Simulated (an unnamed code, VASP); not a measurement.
**Ga2Si3 in VASP and in the unnamed code**

```
Ga Si
1.0
     1.81718    1.04915    7.62191
    -1.81718    1.04915    7.62191
     0.00000   -2.09830    7.62191
Ga Si
2 3
Direct
  0.39889 0.39889 0.39889
  0.60111 0.60111 0.60111
  0.00000 0.00000 0.00000
  0.19303 0.19303 0.19303
  0.80697 0.80697 0.80697
```

Alike in both runs: functional r2SCAN; k mesh 6 × 6 × 6; occupations gaussian, width 0.1 eV; no spin polarisation.

The unnamed code relaxed the structure, and its values are those at the end. VASP's run is a single point on that final structure, the one shown.

|  | VASP | unnamed code |
| --- | --- | --- |
| version | VASP 6.6.1 | unnamed code |
| potentials or method | VASP PAW PBE potentials, release 64 (Ga_d, Si) | scalar-relativistic, plane waves, PAW |
| plane-wave cutoff (eV) | 520 | 500 |
| valence electrons in the cell | 38 | 38 |

VASP gave:

| Quantity | Value |
| --- | --- |
| gap on the k mesh at the Fermi level (eV) | none |
| pressure (GPa) | -0.1 |
| rms of the force components (eV/Å) | 0.009 |

Problem. What did the unnamed code give for the same quantities?

Solution. gap on the k mesh at the Fermi level (eV): none; pressure (GPa): 0.0; rms of the force components (eV/Å): 0.005.

VASP's potentials were made for PBE, not for r2SCAN. A gap of «none» marks a metal or a gap that the smearing closes.

Cost of the runs:

|  | VASP | unnamed code |
| --- | --- | --- |
| wall time | not given | 40 s |
| run on | 1 core | 1 thread |
| processor | AMD EPYC 9R45 (Zen 5) | Intel Xeon 6975P-C (Granite Rapids) |
| launch command | `mpirun -np 1 vasp_std > vasp.out` | `dft run input.yaml --threads 1 --pin off --max-ram 2560MiB --backend cpu --events-out ev --progress --plain --runs-dir out` |

Each run was timed once on a host shared with other jobs, which can slow it. The unnamed code's time covers its whole relaxation, of 7 steps. The unnamed code was a development build.
